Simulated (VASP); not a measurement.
# ZnSiP2 (Cc) in VASP: single point with PBEsol

Aim: the single point of ZnSiP2 with PBEsol.

Everything below comes from runs of VASP 6.6.1. Logs are shortened: lines on timing, memory, paths and dates and some standing lists are left out, and cuts for length are marked.

## 1. The cell of the first run

Symmetry: Cc, No. 9, monoclinic system. Conventional cell: a = 7.571 Å, b = 7.571 Å, c = 6.449 Å, α = 90.00°, β = 125.94°, γ = 90.00°. Within 3.1 Å of Zn (site symmetry 1) lie 4 P at 2.34 to 2.35 Å. Si (site symmetry 1) has 4 P at 2.25 to 2.26 Å within 3.0 Å. Within 3.0 Å of P (site symmetry 1) lie 2 Si at 2.25 to 2.26 Å and 2 Zn at 2.34 to 2.35 Å. Within 3.0 Å of P (site symmetry 1) lie 2 Si at 2.25 to 2.26 Å and 2 Zn at 2.35 Å.

## 2. Single point, PBEsol

Input file INCAR:

```
SYSTEM = ZnSiP2
ALGO     = Normal         ! electronic algorithm
EDIFF    = 1E-6           ! SCF threshold, eV
ENCUT    = 500            ! plane-wave cutoff, eV
GGA      = PS             ! functional
GGA_COMPAT= .False.      
ISIF     = 2              ! what is computed and relaxed
ISMEAR   = -1             ! smearing method
ISYM     = 0            
LASPH    = .True.         ! aspherical terms in the spheres
LCHARG   = .False.        ! write CHGCAR
LREAL    = Auto         
LWAVE    = .False.        ! write WAVECAR
NBANDS   = 246            ! bands
NELM     = 120            ! most SCF steps
PREC     = Accurate       ! precision mode
SIGMA    = 0.05           ! smearing width, eV
```

Input file KPOINTS:

```
Automatic mesh
0
Gamma
  1 1 1
  0.25 0.25 0.25
```

Input file POSCAR:

```
ZnSiP2
1.0
   10.7071263540     -0.0000520121     -0.0000139969
   -0.0000520121     10.7071269679     -0.0000139969
   -0.0000130032     -0.0000130032     10.4427518437
Zn Si P
16 16 32
Direct
    0.9997020000      0.0000480000      0.0003020000
    0.9997020000      0.5000480000      0.0003020000
    0.4997020000      0.0000480000      0.0003020000
    0.4997020000      0.5000480000      0.0003020000
    0.0000480000      0.2497020000      0.2503010000
    0.0000480000      0.7497020000      0.2503010000
    0.5000480000      0.2497020000      0.2503010000
    0.5000480000      0.7497020000      0.2503010000
    0.2500480000      0.9997020000      0.7503010000
    0.2500480000      0.4997020000      0.7503010000
    0.7500480000      0.9997020000      0.7503010000
    0.7500480000      0.4997020000      0.7503010000
    0.2497020000      0.2500480000      0.5003010000
    0.2497020000      0.7500480000      0.5003010000
    0.7497020000      0.2500480000      0.5003010000
    0.7497020000      0.7500480000      0.5003010000
    0.0003810000      0.0001400000      0.4997930000
    0.0003810000      0.5001400000      0.4997930000
    0.5003820000      0.0001400000      0.4997930000
    0.5003810000      0.5001400000      0.4997930000
    0.2501400000      0.0003810000      0.2497930000
    0.2501400000      0.5003820000      0.2497930000
    0.7501400000      0.0003820000      0.2497930000
    0.7501400000      0.5003820000      0.2497930000
    0.2503820000      0.2501400000      0.9997920000
    0.2503820000      0.7501400000      0.9997920000
    0.7503810000      0.2501400000      0.9997920000
    0.7503810000      0.7501400000      0.9997920000
    0.0001400000      0.2503820000      0.7497930000
    0.0001400000      0.7503810000      0.7497930000
    0.5001400000      0.2503810000      0.7497930000
    0.5001400000      0.7503810000      0.7497930000
    0.1322510000      0.1251430000      0.1246970000
    0.1322510000      0.6251430000      0.1246970000
    0.6322510000      0.1251430000      0.1246970000
    0.6322510000      0.6251430000      0.1246970000
    0.1176930000      0.1246410000      0.6252100000
    0.1176930000      0.6246410000      0.6252100000
    0.6176930000      0.1246410000      0.6252100000
    0.6176930000      0.6246410000      0.6252100000
    0.3676930000      0.3746410000      0.1252100000
    0.3676930000      0.8746410000      0.1252100000
    0.8676920000      0.3746410000      0.1252100000
    0.8676930000      0.8746410000      0.1252100000
    0.3746420000      0.1176930000      0.3752100000
    0.3746410000      0.6176930000      0.3752100000
    0.8746410000      0.1176930000      0.3752100000
    0.8746410000      0.6176930000      0.3752100000
    0.1251430000      0.3822510000      0.3746970000
    0.1251430000      0.8822510000      0.3746970000
    0.6251430000      0.3822510000      0.3746970000
    0.6251430000      0.8822510000      0.3746970000
    0.1246410000      0.3676930000      0.8752100000
    0.1246410000      0.8676930000      0.8752100000
    0.6246410000      0.3676930000      0.8752100000
    0.6246410000      0.8676930000      0.8752100000
    0.3822510000      0.3751430000      0.6246980000
    0.3822510000      0.8751430000      0.6246970000
    0.8822510000      0.3751430000      0.6246970000
    0.8822510000      0.8751430000      0.6246970000
    0.3751430000      0.1322500000      0.8746970000
    0.3751430000      0.6322510000      0.8746970000
    0.8751430000      0.1322500000      0.8746970000
    0.8751430000      0.6322510000      0.8746970000
```

Potentials or basis: VASP PAW PBE potentials, release 64 (Zn, Si, P).

On the command line:

```console
$ cat potpaw_PBE.64/Zn/POTCAR potpaw_PBE.64/Si/POTCAR potpaw_PBE.64/P/POTCAR > POTCAR
$ mpirun -np 1 vasp_std > vasp.out
```

OUTCAR:

```text
SYSTEM = ZnSiP2
   EDIFF = 1E-6
   ENCUT = 500
   GGA = PS
   ISIF = 2
   ISMEAR = -1
   ISYM = 0
   LASPH = .True.
   LREAL = Auto
   NELM = 120
   PREC = Accurate

 ion  position               nearest neighbor table
   1  1.000  0.000  0.000-  33 2.34  44 2.35  63 2.35  54 2.35
   2  1.000  0.500  0.000-  34 2.34  43 2.35  64 2.35  53 2.35
   3  0.500  0.000  0.000-  35 2.34  42 2.35  61 2.35  56 2.35
   4  0.500  0.500  0.000-  36 2.34  41 2.35  62 2.35  55 2.35
   5  0.000  0.250  0.250-  49 2.34  47 2.35  33 2.35  43 2.35
   6  0.000  0.750  0.250-  50 2.34  48 2.35  34 2.35  44 2.35
[... 56 lines left out ...]
  63  0.875  0.132  0.875-  27 2.25  29 2.26  11 2.34   1 2.35
  64  0.875  0.632  0.875-  28 2.25  30 2.26  12 2.34   2 2.35

IMPORTANT INFORMATION: All symmetrisations will be switched off!
NOSYMM: (Re-)initialisation of all symmetry stuff for point group C_1.

----------------------------------------------------------------------------------------

                                     Primitive cell

  volume of cell :    1197.1838

  direct lattice vectors                    reciprocal lattice vectors
    10.707126354 -0.000052012 -0.000013997     0.093395741  0.000000454  0.000000116
    -0.000052012 10.707126968 -0.000013997     0.000000454  0.093395736  0.000000116
    -0.000013003 -0.000013003 10.442751844     0.000000125  0.000000125  0.095760200

  length of vectors
    10.707126354 10.707126968 10.442751844     0.093395741  0.093395736  0.095760200

  position of ions in fractional coordinates (direct lattice)
     0.999702000  0.000048000  0.000302000
     0.999702000  0.500048000  0.000302000
     0.499702000  0.000048000  0.000302000
     0.499702000  0.500048000  0.000302000
     0.000048000  0.249702000  0.250301000
     0.000048000  0.749702000  0.250301000
[... 56 lines left out ...]
     0.875143000  0.132250000  0.874697000
     0.875143000  0.632251000  0.874697000

  ion indices of the primitive-cell ions
   primitive index   ion index
                 1           1
                 2           2
                 3           3
                 4           4
                 5           5
                 6           6
[... 56 lines left out ...]
                63          63
                64          64

----------------------------------------------------------------------------------------

 KPOINTS: Automatic mesh

Automatic generation of k-mesh.
 Grid dimensions read from file:
 generate k-points for:    1    1    1

 Generating k-lattice:
[... 45 lines left out ...]
   IBRION =     -1    ionic relax: 0-MD 1-quasi-New 2-CG
   NFREE  =      0    steps in history (QN), initial steepest desc. (CG)
   ISIF   =      2    stress and relaxation
   ISYM   =      0    0-nonsym 1-usesym 2-fastsym
   POTIM  = 0.5000    time-step for ionic-motion
   TEBEG  =    0.0;   TEEND  =   0.0 temperature during run
   PSTRESS=    0.0 pullay stress
   NELECT =     416.0000    total number of electrons
   NUPDOWN=      -1.0000    fix difference up-down
   EMIN   =  10.00;   EMAX   =-10.00  energy-range for DOS
   EFERMI =   0.00;   METHOD = LEGACY
   ISMEAR =    -1;   SIGMA  =   0.05  broadening in eV -4-tet -1-fermi 0-gaus
   EFERMI_NEDOS =   21; number of points for ismear=-14 and -15
   IALGO  =     38    algorithm
   IMIX   =      4    mixing-type and parameters
     AMIX     =   0.40;   BMIX     =  1.00
     AMIX_MAG =   1.60;   BMIX_MAG =  1.00
  volume/ion in A,a.u.               =      18.71       126.23
  Fermi-wavevector in a.u.,A,eV,Ry     =   1.150939  2.174959 18.023103  1.324661
  Thomas-Fermi vector in A             =   2.287600
   LORBIT       =      0    0 simple, 1 ext, 2 COOP (PROOUT), +10 PAW based schemes
   GGA     = PS    functional components
   LHFCALC =     F    Hartree Fock is set to
   AEXX    =    0.0000 exact exchange contribution
   IVDW    =     0    specifies the selected vdW correction
   LEPSILON=     F    determine dielectric tensor
   LRPA    =     F    only Hartree local field effects (RPA)
 non-spin polarized calculation
  energy-cutoff  :      500.00
  volume of cell :     1197.18
 maximum number of plane-waves:     30410
 NGX is ok and might be reduce to    80
   NGX = 39   NGY = 39   NGZ = 39

 number of electron     416.0000343 magnetization

 Free energy of the ion-electron system (eV)
  ---------------------------------------------------
  ext. energy  EPLUGINS =         0.00000000
  ---------------------------------------------------
  free energy    TOTEN  =      -321.86294327 eV

  energy without entropy =     -321.86294318  energy(sigma->0) =     -321.86294323

 E-fermi :   5.3430     XC(G=0): -10.0208

 val. band max:        4.4591437752   @ k =   0.2500   0.2500   0.2500
 cond. band min:       6.2654870536   @ k =  -0.2500  -0.2500   0.2500
 fundamental gap:      1.8063432783
 Fermi energy:         5.3429841120

 k-point     1 :       0.2500    0.2500    0.2500
  band No.  band energies     occupation
      1      -8.2694      2.00000
      2      -7.8624      2.00000
      3      -7.8624      2.00000
      4      -7.7780      2.00000
      5      -7.5161      2.00000
      6      -7.5161      2.00000
[... 881 lines left out ...]
    219       7.1036      0.00000
    220       7.2354      0.00000
 [bands above 220 left out]

------------------------ aborting loop because EDIFF is reached ----------------------------------------

  FORCE on cell =-STRESS in cart. coord.  units (eV):
  Direction    XX          YY          ZZ          XY          YZ          ZX
  --------------------------------------------------------------------------------------
  -------------------------------------------------------------------------------------
  Total        1.2826317      1.2824749      1.2987967      0.3079098      0.4005781      0.4009384
  in kB        1.7165312      1.7163214      1.7381646      0.4120722      0.5360890      0.5365712
  external PRESSURE =       1.7236724 kB  Pullay stress =       0.0000000 kB

 VOLUME and BASIS-vectors are now :
 -----------------------------------------------------------------------------
  energy-cutoff  :      500.00
  volume of cell :     1197.18
      direct lattice vectors                 reciprocal lattice vectors
    10.707126354 -0.000052012 -0.000013997     0.093395741  0.000000454  0.000000116
    -0.000052012 10.707126968 -0.000013997     0.000000454  0.093395736  0.000000116
    -0.000013003 -0.000013003 10.442751844     0.000000125  0.000000125  0.095760200

 POSITION                                       TOTAL-FORCE (eV/Angst)
 -----------------------------------------------------------------------------------
     10.70394      0.00046      0.00314         0.001433     -0.006019     -0.006486
     10.70391      5.35403      0.00313         0.001393     -0.006024     -0.006484
      5.35037      0.00049      0.00315         0.001433     -0.006020     -0.006483
      5.35035      5.35405      0.00314         0.001413     -0.006006     -0.006502
      0.00050      2.67359      2.61383        -0.006010      0.001432     -0.006466
      0.00047      8.02715      2.61382        -0.005998      0.001420     -0.006448
[... 56 lines left out ...]
      9.37025      1.41596      9.13423         0.000461      0.031830      0.008060
      9.37022      6.76953      9.13422         0.000419      0.031618      0.008074
 -----------------------------------------------------------------------------------
    total drift:                               -0.025152     -0.025130     -0.021518

  FREE ENERGIE OF THE ION-ELECTRON SYSTEM (eV)
  ---------------------------------------------------
  free  energy   TOTEN  =      -321.8629432670 eV

  energy  without entropy=     -321.8629431842  energy(sigma->0) =     -321.86294323
```

It took 47 min on 1 thread of Intel Xeon Platinum 8375C at 2.90GHz (Ice Lake), shared host; peak memory 1.4 GiB.

What came out:

| Quantity | Value |
| --- | --- |
| Free energy | -321.8629 eV |
| Pressure | 0.2 GPa |
| Largest force | 0.060 eV/Å |
| Band gap on the k mesh | 1.81 eV |

Forces on the atoms (eV/Å):
```
Zn   0.001 -0.006 -0.006
Zn   0.001 -0.006 -0.006
Zn   0.001 -0.006 -0.006
Zn   0.001 -0.006 -0.007
Zn  -0.006  0.001 -0.006
Zn  -0.006  0.001 -0.006
Zn  -0.006  0.001 -0.006
Zn  -0.006  0.001 -0.006
Zn  -0.006  0.001 -0.006
Zn  -0.006  0.001 -0.006
Zn  -0.006  0.001 -0.006
Zn  -0.006  0.001 -0.006
Zn   0.001 -0.006 -0.006
Zn   0.001 -0.006 -0.006
Zn   0.001 -0.006 -0.006
Zn   0.001 -0.006 -0.006
Si  -0.051 -0.030 -0.009
Si  -0.051 -0.030 -0.009
Si  -0.051 -0.030 -0.009
Si  -0.051 -0.030 -0.009
Si  -0.030 -0.051 -0.009
Si  -0.030 -0.051 -0.009
Si  -0.030 -0.051 -0.009
Si  -0.030 -0.051 -0.009
Si  -0.051 -0.030 -0.009
Si  -0.051 -0.030 -0.009
Si  -0.051 -0.030 -0.009
Si  -0.051 -0.030 -0.009
Si  -0.030 -0.051 -0.009
Si  -0.030 -0.051 -0.009
Si  -0.030 -0.051 -0.009
Si  -0.030 -0.051 -0.009
P    0.032  0.000  0.008
P    0.032  0.000  0.008
P    0.032  0.000  0.008
P    0.032  0.000  0.008
P    0.009  0.044  0.007
P    0.009  0.044  0.007
P    0.009  0.044  0.007
P    0.009  0.044  0.007
P    0.009  0.044  0.007
P    0.009  0.044  0.007
P    0.009  0.044  0.007
P    0.009  0.044  0.007
P    0.044  0.009  0.007
P    0.044  0.009  0.007
P    0.044  0.009  0.007
P    0.044  0.009  0.007
P    0.000  0.032  0.008
P    0.000  0.032  0.008
P    0.000  0.032  0.008
P    0.000  0.032  0.008
P    0.044  0.009  0.007
P    0.044  0.009  0.007
P    0.044  0.009  0.007
P    0.044  0.009  0.007
P    0.032  0.000  0.008
P    0.032  0.000  0.008
P    0.032  0.000  0.008
P    0.032  0.000  0.008
P    0.000  0.032  0.008
P    0.000  0.032  0.008
P    0.000  0.032  0.008
P    0.000  0.032  0.008
```

Caveat: the PAW data sets were made with another functional, which shifts forces and pressure a little; a shifted mesh leaves out Γ, where band edges can lie.
